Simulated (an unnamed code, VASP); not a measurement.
## One calculation of GeS, two programs

INCAR

```
SYSTEM = GeS
ALGO = Normal
DIPOL = 0.5 0.5 0.500
EDIFF = 1E-6
ENCUT = 410
GGA = PE
GGA_COMPAT = .FALSE.
IDIPOL = 3
ISIF = 2
ISMEAR = 0
IVDW = 12
LASPH = .TRUE.
LCHARG = .FALSE.
LDIPOL = .TRUE.
LREAL = .FALSE.
LWAVE = .FALSE.
NBANDS = 72
NELM = 120
NELMDL = -8
PREC = Accurate
SIGMA = 0.05
```

The input KPOINTS:

```
k-points
0
G
  7 6 1
  0 0 0
```

The input POSCAR:

```
GeS
1.0
    3.6793767022      0.0000000000      0.0000000000
    0.0000000000      4.3580862065      0.0000000000
    0.0000000000      0.0000000000     28.3320346697
Ge S
6 6
Direct
    0.7500000000      0.8647594186      0.2647180158
    0.2500000000      0.3647594186      0.3591594865
    0.7500000000      0.6352405814      0.4527792646
    0.2500000000      0.1352405814      0.5472207354
    0.7500000000      0.8647594186      0.6408405135
    0.2500000000      0.3647594186      0.7352819842
    0.2500000000      0.4949234733      0.2745542772
    0.7500000000      0.9949234733      0.3493232250
    0.2500000000      0.0050765267      0.4626155261
    0.7500000000      0.5050765267      0.5373844739
    0.2500000000      0.4949234733      0.6506767750
    0.7500000000      0.9949234733      0.7254457228
```

Input for the unnamed code:

```yaml
crystal:
  lattice:
    - [3.6793767022, 0.0, 0.0]
    - [0.0, 4.3580862065, 0.0]
    - [0.0, 0.0, 28.3320346697]
  atoms:
    - { symbol: Ge, position: [0.75, 0.8647594186, 0.2647180158] }
    - { symbol: S, position: [0.25, 0.4949234733, 0.2745542772] }
    - { symbol: S, position: [0.75, 0.9949234733, 0.349323225] }
    - { symbol: Ge, position: [0.25, 0.3647594186, 0.3591594865] }
    - { symbol: Ge, position: [0.75, 0.6352405814, 0.4527792646] }
    - { symbol: S, position: [0.25, 0.0050765267, 0.4626155261] }
    - { symbol: S, position: [0.75, 0.5050765267, 0.5373844739] }
    - { symbol: Ge, position: [0.25, 0.1352405814, 0.5472207354] }
    - { symbol: Ge, position: [0.75, 0.8647594186, 0.6408405135] }
    - { symbol: S, position: [0.25, 0.4949234733, 0.650676775] }
    - { symbol: S, position: [0.75, 0.9949234733, 0.7254457228] }
    - { symbol: Ge, position: [0.25, 0.3647594186, 0.7352819842] }
basis:
  ecutwfc: 420
kpoints:
  mp_grid: { grid: [7, 6, 1] }
hamiltonian:
  xc: pbe
  dispersion: d3bj
scf:
  occupations: { method: gaussian, width: 0.05 }
output:
  forces: true
  stress: true
  eigenvalues: true
efield:
  axis: 3
  dipole_correction: true
```

Alike in both runs: task single point; functional PBE; dispersion D3(BJ); k mesh 7 × 6 × 1; occupations gaussian, width 0.05 eV; no spin polarisation.

|  | VASP | unnamed code |
| --- | --- | --- |
| version | VASP 6.6.1 | unnamed code |
| potentials or method | VASP PAW PBE potentials, release 64 (Ge_d, S), cutoff 410 eV | scalar-relativistic, plane waves, PAW |
| valence electrons in the cell | 120 | 120 |

|  | VASP | unnamed code | unnamed code less VASP |
| --- | --- | --- | --- |
| gap on the k mesh at the Fermi level (eV) | 1.39 | 1.39 | +0.003 |
| least direct gap on the mesh (eV) | 1.39 | 1.39 | +0.003 |
| rms of the force components (eV/Å) | 0.073 | 0.073 | -0.0005 |

The unnamed code's warnings: dispersion switch in reach.

How long it took:

|  | unnamed code | VASP |
| --- | --- | --- |
| wall time | 48 s | not given |
| run on | 1 thread | 1 core |
| processor | Intel Xeon Platinum 8259CL (Skylake/Cascade Lake) | Intel Xeon 6975P-C (Granite Rapids) |
| launch command | `dft run input.yaml --threads 1 --pin off --max-ram 2560MiB --backend cpu --events-out ev --progress --plain --runs-dir out` | `mpirun -np 1 vasp_std > vasp.out` |

Each run was timed once on a shared host, so it is rough. A time includes anything else that the run computed. The unnamed code was a development build. These times show the scale of the cost.
